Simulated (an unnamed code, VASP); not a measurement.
**Al2O3 in VASP and in the unnamed code**

Contents of INCAR:

```
  PREC = Accurate
  ENCUT = 520
  EDIFF = 1E-6
  ISMEAR = 0
  SIGMA = 0.01
  LREAL = F
  LASPH = T
  NELM = 60
  ALGO = Normal
  ISIF = 2
  LWAVE = F
  LCHARG = F
  GGA = CA
  NBANDS = 20
```

KPOINTS

```
regular mesh
0
Gamma
  12 12 2
```

File POSCAR:

```
Al2O3
1.0
    2.8843249500      0.0000000000      0.0000000000
   -1.4421624700      2.4978986800      0.0000000000
    0.0000000000      0.0000000000      9.3367544600
Al O
2 3
Direct
    0.0000000000      0.0000000000      0.1499923300
    0.0000000000      0.0000000000      0.8500076700
    0.3433417456      0.6866834914      0.2223169200
    0.6666666667      0.3333333333      0.0000000000
    0.3333333333      0.6666666667      0.7776830800
```

Input for the unnamed code:

```yaml
crystal:
  lattice:
    - [2.88432495, 0.0, 0.0]
    - [-1.44216247, 2.49789868, 0.0]
    - [0.0, 0.0, 9.33675446]
  atoms:
    - { symbol: Al, position: [0.0, 0.0, 0.14999233] }
    - { symbol: Al, position: [0.0, 0.0, 0.85000767] }
    - { symbol: O, position: [0.3433417456494504, 0.6866834913682994, 0.22231692] }
    - { symbol: O, position: [0.6666666666666666, 0.3333333333333333, 0.0] }
    - { symbol: O, position: [0.3333333333333333, 0.6666666666666666, 0.77768308] }
kpoints:
  mp_grid:
    grid: [12, 12, 2]
hamiltonian:
  xc: lda
scf:
  occupations:
    method: fixed
output:
  forces: true
```

Alike in both runs: task single point; functional LDA; k mesh 12 × 12 × 2; no spin polarisation.

|  | VASP | unnamed code |
| --- | --- | --- |
| version | VASP 6.6.1 | unnamed code |
| potentials or method | VASP PAW LDA potentials, release 64 (Al, O) | plane waves, PAW |
| plane-wave cutoff (eV) | 520 | 420 |
| occupations | gaussian, width 0.01 eV | fixed |
| valence electrons in the cell | 24 | 24 |

|  | VASP | unnamed code | unnamed code less VASP |
| --- | --- | --- | --- |
| rms of the force components (eV/Å) | 0.328 | 0.326 | -0.0026 |

LDA's correlation is that of Perdew and Zunger in VASP and of Perdew and Wang (1992) in the unnamed code. Atom by atom the forces differ by 0.014 eV/Å (rms over components).

Run times:

- unnamed code: 8.4 s of wall time on 1 thread of an Arm Neoverse V1.

Each time is that of a single run on a host shared with other jobs, which can slow it. A time includes anything else that the run computed. The unnamed code was a development build.
